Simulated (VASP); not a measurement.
# SiNi2 (Pnma) in VASP: notebook, part 2 of 2

VASP 6.6.1. Earlier steps stand in the parts before.

## Step 3: Single point, PBE, collinear spin, ferromagnetic start

INCAR

```
SYSTEM = SiNi2
PREC = Accurate
ENCUT = 520
EDIFF = 1E-6
ISMEAR = 0
SIGMA = 0.014
LREAL = .FALSE.
LASPH = .TRUE.
NELM = 150
ALGO = Normal
ISIF = 2
LWAVE = .FALSE.
LCHARG = .FALSE.
ISPIN = 2
MAGMOM = 1 1 1 1 1 1 1 1 0 0 0 0
LORBIT = 11
LMAXMIX = 4
GGA = PE
NBANDS = 64
KPAR = 2
```

KPOINTS

```
Automatic mesh
0
G
  6 7 4
  0 0 0
```

POSCAR

```
SiNi2
1.0
    4.9900000000      0.0000000000      0.0000000000
    0.0000000000      3.7200000000      0.0000000000
    0.0000000000      0.0000000000      7.0300000000
Ni Si
8 4
Direct
    0.3250000000      0.7500000000      0.9370000000
    0.6750000000      0.2500000000      0.0630000000
    0.1750000000      0.2500000000      0.4370000000
    0.8250000000      0.7500000000      0.5630000000
    0.4580000000      0.7500000000      0.2970000000
    0.5420000000      0.2500000000      0.7030000000
    0.0420000000      0.2500000000      0.7970000000
    0.9580000000      0.7500000000      0.2030000000
    0.7860000000      0.7500000000      0.8860000000
    0.2140000000      0.2500000000      0.1140000000
    0.7140000000      0.2500000000      0.3860000000
    0.2860000000      0.7500000000      0.6140000000
```

Potentials or basis: VASP PAW PBE potentials, release 64 (Ni, Si).

Command:

```
$ cat potpaw_PBE.64/Ni/POTCAR potpaw_PBE.64/Si/POTCAR > POTCAR
$ mpirun -np 2 vasp_std > vasp.out
```

OUTCAR:

```text
SYSTEM = SiNi2
   PREC = Accurate
   ENCUT = 520
   EDIFF = 1E-6
   ISMEAR = 0
   LREAL = .FALSE.
   LASPH = .TRUE.
   NELM = 150
   ISIF = 2
   ISPIN = 2
   LORBIT = 11
   GGA = PE

 ion  position               nearest neighbor table
   1  0.325  0.750  0.937-  12 2.28  10 2.31  10 2.31   9 2.33   7 2.53   7 2.53   5 2.62   8 2.62
                             2 2.70   2 2.70   6 2.71   6 2.71   9 2.71
   2  0.675  0.250  0.063-  11 2.28   9 2.31   9 2.31  10 2.33   8 2.53   8 2.53   6 2.62   7 2.62
                             1 2.70   1 2.70   5 2.71   5 2.71  10 2.71
   3  0.175  0.250  0.437-  10 2.28  12 2.31  12 2.31  11 2.33   5 2.53   5 2.53   7 2.62   6 2.62
                             4 2.70   4 2.70   8 2.71   8 2.71  11 2.71
   4  0.825  0.750  0.563-   9 2.28  11 2.31  11 2.31  12 2.33   6 2.53   6 2.53   8 2.62   5 2.62
                             3 2.70   3 2.70   7 2.71   7 2.71  12 2.71
   5  0.458  0.750  0.297-  11 2.34  11 2.34  12 2.39   3 2.53   3 2.53  10 2.57  10 2.57   8 2.58
                             8 2.58   1 2.62   4 2.62   2 2.71   2 2.71
[... 3316 lines left out ...]

  FREE ENERGIE OF THE ION-ELECTRON SYSTEM (eV)
  ---------------------------------------------------
  free  energy   TOTEN  =       -72.0374416671 eV

  energy  without entropy=      -72.0361811530  energy(sigma->0) =      -72.03681141

 total charge

# of ion       s       p       d       tot
------------------------------------------
    1        0.482   0.601   8.484   9.567
    2        0.482   0.601   8.484   9.567
    3        0.482   0.601   8.484   9.567
    4        0.482   0.601   8.484   9.567
    5        0.446   0.556   8.464   9.467
    6        0.446   0.556   8.464   9.467
    7        0.446   0.556   8.464   9.467
    8        0.446   0.556   8.464   9.467
    9        0.730   0.896   0.000   1.626
   10        0.730   0.896   0.000   1.626
   11        0.730   0.896   0.000   1.626
   12        0.730   0.896   0.000   1.626
--------------------------------------------------
tot          6.634   8.210  67.793  82.637

 magnetization (x)

# of ion       s       p       d       tot
------------------------------------------
    1       -0.000  -0.001  -0.013  -0.015
    2       -0.000  -0.001  -0.013  -0.015
    3       -0.000  -0.001  -0.013  -0.015
    4       -0.000  -0.001  -0.013  -0.015
    5       -0.000  -0.001  -0.020  -0.021
    6       -0.000  -0.001  -0.020  -0.021
    7       -0.000  -0.001  -0.020  -0.021
    8       -0.000  -0.001  -0.020  -0.021
    9       -0.000  -0.002   0.000  -0.002
   10       -0.000  -0.002   0.000  -0.002
   11       -0.000  -0.002   0.000  -0.002
   12       -0.000  -0.002   0.000  -0.002
--------------------------------------------------
tot         -0.006  -0.017  -0.130  -0.153
```

OSZICAR:

```text
N       E                     dE             d eps       ncg     rms          rms(c)
DAV:   1     0.747026682019E+03    0.74703E+03   -0.40784E+04 12288   0.196E+03
DAV:   2     0.260162259654E+00   -0.74677E+03   -0.70722E+03 12288   0.416E+02
DAV:   3    -0.789419580086E+02   -0.79202E+02   -0.72520E+02 12912   0.160E+02
[... 11 lines left out ...]
DAV:  15    -0.720374316287E+02   -0.54625E-05   -0.26849E-05 14352   0.571E-02    0.324E-02
DAV:  16    -0.720374384911E+02   -0.68624E-05   -0.38276E-06 11216   0.202E-02    0.195E-02
DAV:  17    -0.720374401657E+02   -0.16747E-05   -0.22842E-06  8656   0.158E-02    0.133E-02
DAV:  18    -0.720374413656E+02   -0.11998E-05   -0.18309E-06  7704   0.132E-02    0.612E-03
DAV:  19    -0.720374416671E+02   -0.30154E-06   -0.12776E-06  7648   0.643E-03
   1 F= -.72037442E+02 E0= -.72036811E+02  d E =-.126051E-02  mag=    -0.1646
```

It took 7.7 min on 2 MPI ranks of Intel Xeon Platinum 8488C (Sapphire Rapids), shared host; peak memory 0.65 GiB.

What came out:

| Property | Result |
| --- | --- |
| Free energy | -72.0374 eV |
| Pressure | 3.4 GPa |
| Largest force | 0.353 eV/Å |
| Net moment | -0.16 μB per cell |
| Site moments | Ni -0.01, -0.02 (each value once); Si -0.00 μB |
| Valence electrons inside the program's atomic spheres | Ni 9.57, 9.47 (each value once); Si 1.63 |

Forces in eV/Å, atoms in the order of the input:
```
Ni   0.266  0.000  0.232
Ni  -0.266  0.000 -0.232
Ni  -0.266  0.000  0.232
Ni   0.266  0.000 -0.232
Ni   0.082  0.000 -0.221
Ni  -0.082  0.000  0.221
Ni  -0.082  0.000 -0.221
Ni   0.082  0.000  0.221
Si  -0.033  0.000  0.066
Si   0.033  0.000 -0.066
Si   0.033  0.000  0.066
Si  -0.033  0.000 -0.066
```

Caveat: the cell stands under pressure; the moments typed at the start vanished in this run.

## Step 4: Single point, RPBE, collinear spin, ferromagnetic start

INCAR

```
PREC = Accurate
ENCUT = 520
EDIFF = 1E-6
ISMEAR = -1
SIGMA = 0.05
LREAL = False
LASPH = True
NELM = 150
ALGO = Normal
ISIF = 2
LWAVE = False
LCHARG = True
ISPIN = 2
MAGMOM = 1 1 1 1 1 1 1 1 0 0 0 0
LORBIT = 11
LMAXMIX = 4
GGA = RP
LELF = True
LVHAR = True
NBANDS = 64
```

KPOINTS

```
regular mesh
0
Gamma
  5 5 3
```

POSCAR is that of step 3.

Command:

```
$ cat potpaw_PBE.64/Ni/POTCAR potpaw_PBE.64/Si/POTCAR > POTCAR
$ mpirun -np 1 vasp_std > vasp.out
```

Wall time 9.9 min (1 thread of Intel Xeon 8481C, shared host); peak memory 0.4 GiB.

The run converged. Its results:

| Property | Result |
| --- | --- |
| Free energy | -66.3911 eV |
| Pressure | 8.1 GPa |
| Largest force | 0.356 eV/Å |
| Band gap on the k mesh | zero (filled and empty bands overlap) |
| Net moment | 0.00 μB per cell |
| Valence electrons inside the program's atomic spheres | Ni 9.56, 9.46 (each value once); Si 1.63 |

Forces in eV/Å, atoms in the order of the input:
```
Ni   0.260  0.000  0.242
Ni  -0.260  0.000 -0.242
Ni  -0.260  0.000  0.242
Ni   0.260  0.000 -0.242
Ni   0.092  0.000 -0.271
Ni  -0.092  0.000  0.271
Ni  -0.092  0.000 -0.271
Ni   0.092  0.000  0.271
Si  -0.026  0.000  0.041
Si   0.026  0.000 -0.041
Si   0.026  0.000  0.041
Si  -0.026  0.000 -0.041
```

Stress tensor (GPa, compression positive):
```
6.65 0.00 0.00
0.00 8.75 0.00
0.00 0.00 8.88
```

Levels at points of the mesh, in eV from the Fermi level:
Spin up:
```tsv
k point	band 46	band 47	band 48	band 49	band 50	band 51
(0.00, 0.00, 0.00)	-0.94	-0.64	-0.24	0.72	0.89	2.02
```
Spin down:
| k point | band 44 | band 45 | band 46 | band 47 | band 48 | band 49 | band 50 | band 51 | band 52 | band 53 |
| --- | --- | --- | --- | --- | --- | --- | --- | --- | --- | --- |
| (0.00, 0.00, 0.00) | -1.09 | -0.98 | -0.94 | -0.64 | -0.24 | 0.72 | 0.89 | 2.02 | 2.23 | 2.52 |

Caveat: the cell stands under pressure; the moments typed at the start vanished in this run; the PAW data sets were made with another functional, which shifts forces and pressure a little.

## Step 5: Summary

| task | level | cell | k mesh | cutoff (eV) | smearing | gap on the mesh (eV) | pressure (GPa) | moment (μB) | largest force (eV/Å) |
| --- | --- | --- | --- | --- | --- | --- | --- | --- | --- |
| relaxation of cell and atoms | revPBE+D3(BJ) | relaxed | 6 × 7 × 4 | 600 | fermi-dirac 0.05 eV | none | -0.1 | 0.00 | 0.01 |
| single point | PBE | as given | 6 × 7 × 4 | 520 | gaussian 0.014 eV | none | 3.4 | 0.16 | 0.35 |
| single point | RPBE | as given | 5 × 5 × 3 | 520 | fermi-dirac 0.05 eV | none | 8.1 | 0.00 | 0.36 |

Alike in all rows: potentials or basis VASP PAW PBE potentials, release 64 (Ni, Si); spin collinear, ferromagnetic start.

Caveats: the moments typed at the start vanished in this run; the PAW data sets were made with another functional, which shifts forces and pressure a little (at least some runs); the cell stands under pressure (at least some runs); the dispersion term is far too large for a dense solid, which distorts pressure and volume (at least some runs).

Total energies depend on the potentials used, so only differences within one code and one set of settings carry meaning.
